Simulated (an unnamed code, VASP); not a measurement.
# Sr4Ir in VASP and in the unnamed code

```
Sr Ir
1.0
     5.99229    0.00000    0.00000
     0.00000    5.99229    0.00000
     0.00000    0.00000    5.99229
Sr Ir
4 1
Direct
  0.00000 0.50000 0.50000
  0.50000 0.00000 0.50000
  0.50000 0.50000 0.00000
  0.00000 0.00000 0.00000
  0.50000 0.50000 0.50000
```

Alike in both runs: functional PBE; k mesh 6 × 6 × 6; occupations gaussian, width 0.1 eV; no spin polarisation.

The unnamed code relaxed the structure, and its values are those at the end. VASP's run is a single point on that final structure, the one shown.

|  | VASP | unnamed code |
| --- | --- | --- |
| version | VASP 6.6.1 | unnamed code |
| potentials or method | VASP PAW PBE potentials, release 64 (Sr_sv, Ir) | scalar-relativistic, plane waves, PAW |
| plane-wave cutoff (eV) | 520 | 420 |
| valence electrons in the cell | 49 | 57 |

|  | VASP | unnamed code | unnamed code less VASP |
| --- | --- | --- | --- |
| gap on the k mesh at the Fermi level (eV) | none | none | - |
| pressure (GPa) | 0.0 | 0.0 | -0.07 |

A gap of «none» marks a metal or a gap that the smearing closes. The functional is the same, so the differences come from potentials, cutoffs and numerics. VASP's potentials hold 49 valence electrons a cell and the unnamed code's 57, so a difference there can come from the potentials and not from the codes.

Spin-orbit coupling is off throughout.

Time and hardware:

- unnamed code: 31 s of wall time on 1 thread of an Arm Neoverse V2, started by `dft run input.yaml --threads 1 --pin off --max-ram 2048MiB --backend cpu --events-out ev --progress --plain --runs-dir out`.

Each time is that of a single run on a shared host, so it is rough. The unnamed code's time covers its whole relaxation, of 3 steps. The unnamed code was a development build.
